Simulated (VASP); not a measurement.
# AgAu4 in VASP: single point with RPBE

Aim: the single point of AgAu4 with RPBE.

Everything below comes from runs of VASP 6.6.1. Logs are shortened: lines on timing, memory, paths and dates and some standing lists are left out, and cuts for length are marked.

## 1. The cell of the first run

The cell holds a slab with vacuum, 5 atoms: a = 2.968 Å, b = 2.968 Å, c = 26.271 Å, α = 90.00°, β = 90.00°, γ = 120.00°.

## 2. Single point, RPBE

Contents of INCAR:

```
SYSTEM = AgAu4
PREC = Accurate ; ENCUT = 400
EDIFF = 1E-6 ; ISMEAR = 0
SIGMA = 0.1 ; LREAL = .False.
LASPH = .True. ; NELM = 120
ALGO = Normal ; ISIF = 2
LWAVE = .False. ; LCHARG = .False.
LDIPOL = .True. ; IDIPOL = 3
DIPOL = 0.5 0.5 0.511 ; GGA = RP
NBANDS = 36 ; GGA_COMPAT = .False.
NELMDL = -8
```

Contents of KPOINTS:

```
Automatic mesh
0
Gamma
  12 12 1
  0 0 0
```

Contents of POSCAR:

```
AgAu4
1.0
    2.9684344362      0.0000000000      0.0000000000
   -1.4842172181      2.5707396313      0.0000000000
    0.0000000000      0.0000000000     26.2711497037
Au Ag
4 1
Direct
    0.6666666667      0.3333333333      0.3235488396
    0.3333333333      0.6666666667      0.4158065669
    0.0000000000      0.0000000000      0.5072606073
    0.6666666667      0.3333333333      0.6001898358
    0.6666666667      0.3333333333      0.7095253552
```

Potentials or basis: VASP PAW PBE potentials, release 64 (Au, Ag).

Command:

```sh
> cat potpaw_PBE.64/Au/POTCAR potpaw_PBE.64/Ag/POTCAR > POTCAR
> mpirun -np 1 vasp_std > vasp.out
```

OUTCAR:

```text
SYSTEM = AgAu4
   PREC = Accurate
   ENCUT = 400
   EDIFF = 1E-6
   ISMEAR = 0
   LREAL = .False.
   LASPH = .True.
   NELM = 120
   ISIF = 2
   GGA = RP
   NELMDL = -8

 ion  position               nearest neighbor table
   1  0.667  0.333  0.324-   2 2.97   2 2.97   2 2.97
   2  0.333  0.667  0.416-   3 2.95   3 2.95   3 2.95   1 2.97   1 2.97   1 2.97
   3  0.000  0.000  0.507-   2 2.95   2 2.95   2 2.95   4 2.98   4 2.98   4 2.98
   4  0.667  0.333  0.600-   5 2.87   3 2.98   3 2.98   3 2.98
   5  0.667  0.333  0.710-   4 2.87

  LATTYP: Found a hexagonal cell.
 ALAT       =     2.9684344362
 C/A-ratio  =     8.8501701043

  Lattice vectors:

 A1 = (   2.9684344362,   0.0000000000,   0.0000000000)
 A2 = (  -1.4842172181,   2.5707396313,   0.0000000000)
 A3 = (   0.0000000000,   0.0000000000,  26.2711497037)

Analysis of symmetry for initial positions (statically):
=====================================================================
 Subroutine PRICEL returns:
 Original cell was already a primitive cell.

 Routine SETGRP: Setting up the symmetry group for a
 hexagonal supercell.

 Subroutine GETGRP returns: Found  6 space group operations
 (whereof  6 operations were pure point group operations)
 out of a pool of 24 trial point group operations.

The static configuration has the point symmetry C_3v.

Analysis of symmetry for dynamics (positions and initial velocities):
=====================================================================
 Subroutine PRICEL returns:
 Original cell was already a primitive cell.

 Routine SETGRP: Setting up the symmetry group for a
 hexagonal supercell.

 Subroutine GETGRP returns: Found  6 space group operations
 (whereof  6 operations were pure point group operations)
 out of a pool of 24 trial point group operations.

The dynamic configuration has the point symmetry C_3v.

 Subroutine INISYM returns: Found  6 space group operations
 (whereof  6 operations are pure point group operations),
 and found     1 'primitive' translations

----------------------------------------------------------------------------------------

                                     Primitive cell

  volume of cell :     200.4770

  direct lattice vectors                    reciprocal lattice vectors
     2.968434436  0.000000000  0.000000000     0.336877914  0.194496554  0.000000000
    -1.484217218  2.570739631  0.000000000     0.000000000  0.388993108  0.000000000
     0.000000000  0.000000000 26.271149704     0.000000000  0.000000000  0.038064569

  length of vectors
     2.968434436  2.968434436 26.271149704     0.388993108  0.388993108  0.038064569

  position of ions in fractional coordinates (direct lattice)
     0.666666667  0.333333333  0.323548840
     0.333333333  0.666666667  0.415806567
     0.000000000  0.000000000  0.507260607
     0.666666667  0.333333333  0.600189836
     0.666666667  0.333333333  0.709525355

  ion indices of the primitive-cell ions
   primitive index   ion index
                 1           1
                 2           2
                 3           3
                 4           4
                 5           5

----------------------------------------------------------------------------------------

 KPOINTS: Automatic mesh

Automatic generation of k-mesh.
 Grid dimensions read from file:
 generate k-points for:   12   12    1

 Generating k-lattice:

  Cartesian coordinates                     Fractional coordinates (reciprocal lattice)
     0.028073159  0.016208046  0.000000000     0.083333333 -0.000000000  0.000000000
     0.000000000  0.032416092  0.000000000     0.000000000  0.083333333  0.000000000
     0.000000000  0.000000000  0.038064569     0.000000000  0.000000000  1.000000000

  Length of vectors
     0.032416092  0.032416092  0.038064569

  Shift w.r.t. Gamma in fractional coordinates (k-lattice)
     0.000000000  0.000000000  0.000000000

 Subroutine IBZKPT returns following result:
 ===========================================

 Found     19 irreducible k-points:

 Following reciprocal coordinates:
            Coordinates               Weight
  0.000000  0.000000  0.000000      1.000000
  0.083333  0.000000  0.000000      6.000000
  0.166667  0.000000  0.000000      6.000000
  0.250000  0.000000  0.000000      6.000000
  0.333333  0.000000  0.000000      6.000000
  0.416667  0.000000  0.000000      6.000000
[... 11 lines left out ...]
  0.333333  0.250000  0.000000     12.000000
  0.333333  0.333333  0.000000      2.000000
   k-points           NKPTS =     19   k-points in BZ     NKDIM =     19   number of bands    NBANDS=     36
   number of dos      NEDOS =    301   number of ions     NIONS =      5
   total plane-waves  NPLWV =  72000
   dimension x,y,z NGX =    20 NGY =   20 NGZ =  180
   dimension x,y,z NGXF=    40 NGYF=   40 NGZF=  360
   ions per type =               4   1
   NGX,Y,Z   is equivalent  to a cutoff of  11.20, 11.20, 11.39 a.u.
   NGXF,Y,Z  is equivalent  to a cutoff of  22.40, 22.40, 22.78 a.u.
 SYSTEM =  AgAu4
   PREC   = accura    normal or accurate (medium, high low for compatibility)
   ISTART =      0    job   : 0-new  1-cont  2-samecut
   ICHARG =      2    charge: 1-file 2-atom 10-const
   ISPIN  =      1    spin polarized calculation?
   LNONCOLLINEAR =      F non collinear calculations
   LSORBIT =      F    spin-orbit coupling
   LASPH  =      T    aspherical Exc in radial PAW
   ENCUT  =  400.0 eV  29.40 Ry    5.42 a.u.   4.84  4.84 42.84*2*pi/ulx,y,z
   NELM   =    120;   NELMIN=  2; NELMDL= -8     # of ELM steps
   EDIFF  = 0.1E-05   stopping-criterion for ELM
   LREAL  =      F    real-space projection
   EDIFFG = 0.1E-04   stopping-criterion for IOM
   NSW    =      0    number of steps for IOM
   IBRION =     -1    ionic relax: 0-MD 1-quasi-New 2-CG
   NFREE  =      0    steps in history (QN), initial steepest desc. (CG)
   ISIF   =      2    stress and relaxation
   ISYM   =      2    0-nonsym 1-usesym 2-fastsym
   POTIM  = 0.5000    time-step for ionic-motion
   TEBEG  =    0.0;   TEEND  =   0.0 temperature during run
   PSTRESS=    0.0 pullay stress
   NELECT =      55.0000    total number of electrons
   NUPDOWN=      -1.0000    fix difference up-down
   EMIN   =  10.00;   EMAX   =-10.00  energy-range for DOS
   EFERMI =   0.00;   METHOD = LEGACY
   ISMEAR =     0;   SIGMA  =   0.10  broadening in eV -4-tet -1-fermi 0-gaus
   EFERMI_NEDOS =   21; number of points for ismear=-14 and -15
   IALGO  =     38    algorithm
   IMIX   =      4    mixing-type and parameters
     AMIX     =   0.40;   BMIX     =  1.00
     AMIX_MAG =   1.60;   BMIX_MAG =  1.00
  volume/ion in A,a.u.               =      40.10       270.58
  Fermi-wavevector in a.u.,A,eV,Ry     =   1.063753  2.010202 15.395954  1.131571
  Thomas-Fermi vector in A             =   2.199249
   LORBIT       =      0    0 simple, 1 ext, 2 COOP (PROOUT), +10 PAW based schemes
   GGA     = RP    functional components
   LHFCALC =     F    Hartree Fock is set to
   AEXX    =    0.0000 exact exchange contribution
   IVDW    =     0    specifies the selected vdW correction
   LEPSILON=     F    determine dielectric tensor
   LRPA    =     F    only Hartree local field effects (RPA)
 non-spin polarized calculation
 Gauss-broadening in eV      SIGMA  =   0.10
  energy-cutoff  :      400.00
  volume of cell :      200.48
 maximum number of plane-waves:      3705
 NGX is ok and might be reduce to    20

 dipolmoment           0.000000      0.000000      0.008046 electrons x Angstroem

 number of electron      55.0000003 magnetization

 dipolmoment           0.000000      0.000000     -0.022053 electrons x Angstroem

 Free energy of the ion-electron system (eV)
  ---------------------------------------------------
  ext. energy  EPLUGINS =         0.00000000
  ---------------------------------------------------
  free energy    TOTEN  =       -12.04118567 eV

  energy without entropy =      -12.03029686  energy(sigma->0) =      -12.03574127

 E-fermi :   1.1285     XC(G=0):  -6.2655

 val. band max:        1.1122425955   @ k =   0.4167   0.0833   0.0000
 cond. band min:       1.1937216053   @ k =   0.3333   0.0000   0.0000
 fundamental gap:      0.0814790098
 Fermi energy:         1.1285344407

 k-point     1 :       0.0000    0.0000    0.0000
  band No.  band energies     occupation
      1      -7.3881      2.00000
      2      -6.3698      2.00000
      3      -5.4584      2.00000
      4      -5.2790      2.00000
      5      -4.0812      2.00000
      6      -3.5081      2.00000
[... 28 lines left out ...]
     35       7.0678      0.00000
     36       7.4904      0.00000

 k-point     2 :       0.0833    0.0000    0.0000
  band No.  band energies     occupation
      1      -7.1916      2.00000
      2      -6.1774      2.00000
      3      -5.2696      2.00000
      4      -5.1089      2.00000
      5      -3.9339      2.00000
      6      -3.5114      2.00000
[... 28 lines left out ...]
     35       7.2307      0.00000
     36       7.6338      0.00000

 k-point     3 :       0.1667    0.0000    0.0000
  band No.  band energies     occupation
      1      -6.6372      2.00000
      2      -5.6577      2.00000
      3      -4.7903      2.00000
      4      -4.6637      2.00000
      5      -3.6485      2.00000
      6      -3.5782      2.00000
[... 28 lines left out ...]
     35       7.7136      0.00000
     36       8.0678      0.00000
[... 547 lines left out ...]
 k-point    18 :       0.3333    0.2500    0.0000
  band No.  band energies     occupation
      1      -4.3447      2.00000
      2      -4.2978      2.00000
      3      -3.9744      2.00000
      4      -3.8401      2.00000
      5      -3.7377      2.00000
      6      -3.5649      2.00000
[... 28 lines left out ...]
     35       7.4524      0.00000
     36       7.7444      0.00000

 k-point    19 :       0.3333    0.3333    0.0000
  band No.  band energies     occupation
      1      -4.1361      2.00000
      2      -4.1188      2.00000
      3      -4.0809      2.00000
      4      -3.6784      2.00000
      5      -3.6467      2.00000
      6      -3.5700      2.00000
[... 28 lines left out ...]
     35       7.0672      0.00000
     36       7.6167      0.00000

------------------------ aborting loop because EDIFF is reached ----------------------------------------

 vacuum level on the upper side and lower side of the slab       (xc-potential included)        -0.469         0.022

  FORCE on cell =-STRESS in cart. coord.  units (eV):
  Direction    XX          YY          ZZ          XY          YZ          ZX
  --------------------------------------------------------------------------------------
  -------------------------------------------------------------------------------------
  Total       -2.3106609     -2.3106609      0.0756910     -0.0000000     -0.0000000     -0.0000000
  in kB      -18.4663972    -18.4663972      0.6049094     -0.0000000     -0.0000000     -0.0000000
  external PRESSURE =     -12.1092950 kB  Pullay stress =       0.0000000 kB

 VOLUME and BASIS-vectors are now :
 -----------------------------------------------------------------------------
  energy-cutoff  :      400.00
  volume of cell :      200.48
      direct lattice vectors                 reciprocal lattice vectors
     2.968434436  0.000000000  0.000000000     0.336877914  0.194496554  0.000000000
    -1.484217218  2.570739631  0.000000000     0.000000000  0.388993108  0.000000000
     0.000000000  0.000000000 26.271149704     0.000000000  0.000000000  0.038064569

 POSITION                                       TOTAL-FORCE (eV/Angst)
 -----------------------------------------------------------------------------------
      1.48422      0.85691      8.50000         0.000000     -0.000000     -0.099492
     -0.00000      1.71383     10.92372         0.000000      0.000000      0.119967
      0.00000      0.00000     13.32632        -0.000000     -0.000000     -0.025846
      1.48422      0.85691     15.76768         0.000000     -0.000000      0.015419
      1.48422      0.85691     18.64005        -0.000000     -0.000000     -0.010048
 -----------------------------------------------------------------------------------
    total drift:                               -0.000000      0.000000     -0.000220

  FREE ENERGIE OF THE ION-ELECTRON SYSTEM (eV)
  ---------------------------------------------------
  free  energy   TOTEN  =       -12.0411856737 eV

  energy  without entropy=      -12.0302968595  energy(sigma->0) =      -12.03574127

 vacuum level on the upper side and lower side of the slab         5.488         5.982
```

It took 3.2 min on 1 thread of Intel Xeon 8481C, shared host; peak memory 0.3 GiB.

Results:

```yaml
Free_energy: -12.0412 eV
Largest_force: 0.120 eV/Å
Band_gap_on_the_k_mesh: zero (an odd number of electrons rules out a gap without spin polarisation)
```

Forces on the atoms (eV/Å):
```
Au   0.000  0.000 -0.099
Au   0.000  0.000  0.120
Au   0.000  0.000 -0.026
Au   0.000  0.000  0.015
Ag   0.000  0.000 -0.010
```

Levels at points of the mesh, in eV from the Fermi level:
```
           k point  band 24  band 25  band 26  band 27  band 28  band 29  band 30  band 31  band 32  band 33
(0.00, 0.00, 0.00)    -2.68    -2.68    -2.29    -2.29    -1.93    -1.93    -0.77     0.29     3.59     4.55
(0.50, 0.00, 0.00)    -1.64    -1.52     0.12     0.84     1.16     1.45     2.42     2.72     3.38     4.13
```

Caveat: the PAW data sets were made with another functional, which shifts forces and pressure a little; spin-orbit coupling is left out, which moves the levels of the heavy elements.

The gap in the log of VASP goes by the Fermi energy; the results here count the filled bands.